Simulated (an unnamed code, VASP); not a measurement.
**Sn in VASP and in the unnamed code**

The input POSCAR:

```
Sn
1.0
    0.0000000000      3.3501489766      3.3501489766
    3.3501489766      0.0000000000      3.3501489766
    3.3501489766      3.3501489766      0.0000000000
Sn
2
Direct
    0.0000000000      0.0000000000      0.0000000000
    0.2500000000      0.2500000000      0.2500000000
```

File INCAR.step1:

```
ALGO = Normal
EDIFF = 1E-5
ENCUT = 520
GGA = PE
ISIF = 2
ISMEAR = -1
LASPH = True
LCHARG = False
LREAL = False
LWAVE = True
NBANDS = 21
NELM = 80
PREC = Accurate
SIGMA = 0.02
```

File INCAR.step2:

```
ALGO = Normal
EDIFF = 1E-6
ENCUT = 520
GGA = PE
HFSCREEN = 0.2079
ISIF = 2
ISMEAR = -1
ISTART = 1
LASPH = True
LCHARG = False
LHFCALC = True
LREAL = False
LWAVE = False
NBANDS = 21
NELM = 80
PREC = Accurate
PRECFOCK = Normal
SIGMA = 0.02
```

KPOINTS

```
k-points
0
Gamma
  4 4 4
```

Input for the unnamed code:

```yaml
crystal:
  lattice:
    - [0.0, 3.3501489766, 3.3501489766]
    - [3.3501489766, 0.0, 3.3501489766]
    - [3.3501489766, 3.3501489766, 0.0]
  atoms:
    - { symbol: Sn, position: [0.0, 0.0, 0.0] }
    - { symbol: Sn, position: [0.25, 0.25, 0.25] }
kpoints:
  mp_grid: { grid: [4, 4, 4] }
  band_path:
    path:
      - [0.0, 0.0, 0.0]
      - [0.5, 0.0, 0.5]
      - [0.625, 0.25, 0.625]
      - [0.375, 0.375, 0.75]
      - [0.5, 0.5, 0.5]
      - [0.5, 0.25, 0.75]
      - [0.0, 0.0, 0.5]
    npoints: 1
hamiltonian:
  xc: hse06
scf:
  occupations: { method: fermi_dirac, width: 0.02 }
  n_extra_bands: 4
output:
  forces: true
  stress: true
  eigenvalues: true
```

Change from the starting cell: hydrostatic strain +2.0%.

Alike in both runs: task single point; functional HSE06; k mesh 4 × 4 × 4; occupations fermi-dirac, width 0.02 eV; no spin polarisation.

|  | VASP | unnamed code |
| --- | --- | --- |
| version | VASP 6.6.1 | unnamed code |
| potentials or method | VASP PAW PBE potentials, release 64 (Sn_d) | plane waves, PAW |
| plane-wave cutoff (eV) | 520 | 420 |
| valence electrons in the cell | 28 | 28 |

The unnamed code gave:

* pressure (GPa): -2.0

**Question.** Estimate VASP's values.

**Answer.** Pressure (GPa): -2.1.

With one functional, cell and mesh, what is left measures potentials, basis and numerics. The unnamed code's warnings: filled band counts differ across k points, stress exchange threshold loose, stress scf threshold loose.

The k mesh is coarse, so the values compare programs but aren't converged.

Run times:

- unnamed code: 58 s of wall time on 2 threads (processor not recorded), started by `dft run input.yaml --threads 2 --pin off --max-ram 2211MiB --backend cpu --events-out ev --progress --plain --runs-dir out`.

Each run was timed once on a shared host, so it is rough. A run may also have computed things that aren't shown. The unnamed code was a development build. These times show the scale of the cost.
